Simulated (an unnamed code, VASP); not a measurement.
## One calculation of Co, two programs

Contents of INCAR:

```
  PREC = Accurate
  ENCUT = 600
  EDIFF = 1E-6
  ISMEAR = -1
  SIGMA = 0.05
  LREAL = False
  LASPH = True
  NELM = 200
  ALGO = Normal
  ISIF = 2
  LWAVE = False
  LCHARG = True
  ISPIN = 2
  MAGMOM = 1.721 1.771 1.771
  LORBIT = 11
  LMAXMIX = 4
  GGA = RE
  LELF = True
  LVHAR = True
  NBANDS = 24
  GGA_COMPAT = False
```

Contents of KPOINTS:

```
Automatic mesh
0
Gamma
  10 10 14
```

The input POSCAR:

```
Co
1.0
    4.0418112013      0.0000000000      0.0000000000
   -2.0209056007      3.5003111776      0.0000000000
    0.0000000000      0.0000000000      2.4865363647
Co
3
Direct
    1.0000000000      1.0000000000      0.0000000000
    0.3333333333      0.6666666667      0.5000000000
    0.6666666667      0.3333333333      0.5000000000
```

Input for the unnamed code:

```yaml
crystal:
  lattice:
    - [4.0418112013, 0.0, 0.0]
    - [-2.0209056007, 3.5003111776, 0.0]
    - [0.0, 0.0, 2.4865363647]
  atoms:
    - { symbol: Co, position: [1.0, 1.0, 0.0], spin: 1.721 }
    - { symbol: Co, position: [0.3333333333, 0.6666666667, 0.5], spin: 1.771 }
    - { symbol: Co, position: [0.6666666667, 0.3333333333, 0.5], spin: 1.771 }
hamiltonian:
  xc: revpbe
  pseudopotentials:
    kind: paw
    paw:
      Co: "pseudopotentials/Co.paw"
basis:
  ecutwfc: 420
  fft_grid_basis: typed
kpoints:
  mp_grid: { grid: [10, 10, 14], shift: [0, 0, 0] }
magnetization:
  spin_polarized: true
scf:
  occupations: { method: fermi_dirac, width: 0.05 }
  lower_state_search: "off"
output:
  stress: true
```

Alike in both runs: task single point; functional revPBE; k mesh 10 × 10 × 14; occupations fermi-dirac, width 0.05 eV; collinear spin.

|  | VASP | unnamed code |
| --- | --- | --- |
| version | VASP 6.6.1 | unnamed code |
| potentials or method | VASP PAW PBE potentials, release 64 (Co) | plane waves (420 eV) with PAW, scalar-relativistic |
| plane-wave cutoff (eV) | 600 | 420 |
| valence electrons in the cell | 27 | 51 |

```csv
,VASP,unnamed code,unnamed code less VASP
pressure (GPa),-7.2,-6.7,+0.44
"traceless stress, the component that is largest in VASP (GPa)",0.66,0.61,-0.048
net moment per atom (μB),1.69,1.70,+0.012
size of the moment on the site where the two differ most (μB),1.70,1.76,+0.063
```

VASP's potentials were made for PBE, not for revPBE. Site moments also hang on the region over which each program counts them. The functional is the same, so the differences come from potentials, cutoffs and numerics. VASP's potentials hold 27 valence electrons a cell and the unnamed code's 51, so a difference there can come from the potentials and not from the codes.
